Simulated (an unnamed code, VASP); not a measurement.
**Si in VASP and in the unnamed code**

```
Si
1.0
    -3.58814    3.58814    1.93042
     3.58814   -3.58814    1.93042
     3.35395    3.35395   -1.93042
Si
4
Direct
  0.17861 0.17861 0.35722
  0.82139 0.82139 0.64278
  0.17861 0.82139 0.00000
  0.82139 0.17861 0.00000
```

Change from the starting cell: engineering shear strain xy -0.0700, equal normal strain along x and y +0.0375.

Alike in both runs: task single point; functional PBE; k mesh 10 × 10 × 10; occupations gaussian, width 0.05 eV; no spin polarisation.

|  | VASP | unnamed code |
| --- | --- | --- |
| version | VASP 6.6.1 | unnamed code |
| potentials or method | VASP PAW PBE potentials, release 64 (Si) | scalar-relativistic, plane waves, PAW |
| plane-wave cutoff (eV) | 520 | 420 |
| valence electrons in the cell | 16 | 16 |

VASP gave:

```
gap on the k mesh at the Fermi level (eV)                     : none
pressure (GPa)                                                : -5.0
traceless stress, the component that is largest in VASP (GPa) : 3.56
rms of the force components (eV/Å)                            : 0.231
```

What did the unnamed code give for the same quantities?

gap on the k mesh at the Fermi level (eV): none; pressure (GPa): -5.0; traceless stress, the component that is largest in VASP (GPa): 3.56; rms of the force components (eV/Å): 0.232.

Atom by atom the forces differ by 0.001 eV/Å (rms over components). A gap of «none» marks a metal or a gap that the smearing closes.

Cost of the runs:

|  | VASP | unnamed code |
| --- | --- | --- |
| wall time | not given | 11 s |
| run on | 1 core | 1 thread |
| processor | Intel Xeon 6975P-C (Granite Rapids) | AMD EPYC 7R43 (Zen 3) |
| launch command | `mpirun -np 1 vasp_std > vasp.out` | `dft run input.yaml --threads 1 --pin off --max-ram 2048MiB --backend cpu --events-out ev --progress --plain --runs-dir out` |

Each run was timed once on a shared host, so it is rough. A time includes anything else that the run computed. The unnamed code was a development build.
